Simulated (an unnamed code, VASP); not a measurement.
**One calculation of Al2Cu, two programs**

The input INCAR:

```
SYSTEM = Al2Cu
  PREC = Accurate
  ENCUT = 520
  EDIFF = 1E-7
  ISMEAR = 0
  SIGMA = 0.15
  LREAL = .FALSE.
  LASPH = .TRUE.
  NELM = 100
  ALGO = Fast
  ISIF = 2
  LWAVE = .FALSE.
  LCHARG = .FALSE.
  GGA = PS
  NBANDS = 16
```

Contents of KPOINTS:

```
regular mesh
0
G
  16 16 16
  0 0 0
```

POSCAR

```
Al2Cu
1.0
   -2.0246315513      2.0246315513      2.7198629727
    2.0246315513     -2.0246315513      2.7198629727
    2.0246315513      2.0246315513     -2.7198629727
Al Cu
2 1
Direct
    0.7500000000      0.2500000000      0.5000000000
    0.2500000000      0.7500000000      0.5000000000
    0.5000000000      0.5000000000      0.0000000000
```

Input for the unnamed code:

```yaml
crystal:
  lattice:
    - [-2.0246315513, 2.0246315513, 2.7198629727]
    - [2.0246315513, -2.0246315513, 2.7198629727]
    - [2.0246315513, 2.0246315513, -2.7198629727]
  atoms:
    - { symbol: Al, position: [0.75, 0.25, 0.5] }
    - { symbol: Al, position: [0.25, 0.75, 0.5] }
    - { symbol: Cu, position: [0.5, 0.5, 0.0] }
basis:
  ecutwfc: 420
kpoints:
  mp_grid: { grid: [16, 16, 16] }
hamiltonian:
  xc: pbesol
scf:
  occupations: { method: gaussian, width: 0.15 }
output:
  forces: true
  stress: true
  eigenvalues: true
```

Change from the starting cell: strain -0.0500 x Voigt [0, 0, 1, 0, 0, 0], atoms carried along.

Alike in both runs: task single point; functional PBEsol; k mesh 16 × 16 × 16; occupations gaussian, width 0.15 eV; no spin polarisation.

|  | VASP | unnamed code |
| --- | --- | --- |
| version | VASP 6.6.1 | unnamed code |
| potentials or method | VASP PAW PBE potentials, release 64 (Al, Cu) | scalar-relativistic, plane waves, PAW |
| plane-wave cutoff (eV) | 520 | 420 |
| valence electrons in the cell | 17 | 25 |

The unnamed code gave:

```
gap on the k mesh at the Fermi level (eV)                     : none
pressure (GPa)                                                : 6.2
traceless stress, the component that is largest in VASP (GPa) : 4.48
```

Question: What did VASP give for the same quantities?

Answer: gap on the k mesh at the Fermi level (eV): none; pressure (GPa): 6.4; traceless stress, the component that is largest in VASP (GPa): 4.48.

VASP's potentials were made for PBE, not for PBEsol. A gap of «none» marks a metal or a gap that the smearing closes. The functional is the same, so the differences come from potentials, cutoffs and numerics. VASP's potentials hold 17 valence electrons a cell and the unnamed code's 25, so a difference there can come from the potentials and not from the codes.

How long it took:

|  | unnamed code | VASP |
| --- | --- | --- |
| wall time | 3.8 s | not given |
| run on | 1 thread | 1 core |
| processor | AMD EPYC 9R45 (Zen 5) | Intel Xeon Platinum 8488C (Sapphire Rapids) |
| launch command | `dft run input.yaml --threads 1 --pin off --max-ram 2560MiB --backend cpu --events-out ev --progress --plain --runs-dir out` | `mpirun -np 1 vasp_std > vasp.out` |

Each run was timed once on a host shared with other jobs, which can slow it. A run may also have computed things that aren't shown. The unnamed code was a development build.
